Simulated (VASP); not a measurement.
Wanted: the native input for a VASP 6.6.1 run.

```yaml
Task: single point
Functional: RPBE
Potentials_or_basis: VASP PAW PBE potentials, release 64 (Cr_pv)
Cutoff: 520 eV
k_mesh: 10 × 10 × 15
Occupations: fermi-dirac, width 0.1 eV
Spin: no spin polarisation
Dipole_correction: no
Further_INCAR_settings: ALGO = Normal; EDIFF = 1e-06; NBANDS = 25
```

The structure of Cr lies in POSCAR:

```
Cr
1.0
    4.3728402346      0.0000000000      0.0000000000
   -2.1864201173      3.7869907299      0.0000000000
    0.0000000000      0.0000000000      2.3693848532
Cr
3
Direct
    1.0000000000      0.0000000000      0.0000000000
    0.3333333333      0.6666666667      0.5000000000
    0.6666666667      0.3333333333      0.5000000000
```

This cell differs from its parent crystal: volume scaled by 1.08.

One way to write it, as run:

INCAR

```
  PREC = Accurate
  ENCUT = 520
  EDIFF = 1E-6
  ISMEAR = -1
  SIGMA = 0.1
  LREAL = F
  LASPH = T
  NELM = 100
  ALGO = Normal
  ISIF = 2
  LWAVE = F
  LCHARG = T
  GGA = RP
  LELF = T
  LVHAR = T
  NBANDS = 25
```

KPOINTS

```
Automatic mesh
0
Gamma
  10 10 15
```

Potentials or basis: VASP PAW PBE potentials, release 64 (Cr_pv).

The run is started by

```sh
$ cat potpaw_PBE.64/Cr_pv/POTCAR > POTCAR
$ mpirun -np 1 vasp_std > vasp.out
```

It gave:

The pressure is -14.7 GPa. The band gap on the k mesh is zero (band 18 reaches 9.63 eV, above the bottom of band 19 at 9.10 eV).

Caveat: the PAW data sets were made with another functional, which shifts forces and pressure a little; the run has no spin polarisation.

Wall time 44 s on 1 thread of Intel(R) Xeon(R) 6975P-C (Granite Rapids), with other jobs on the host, peak memory 0.21 GiB.
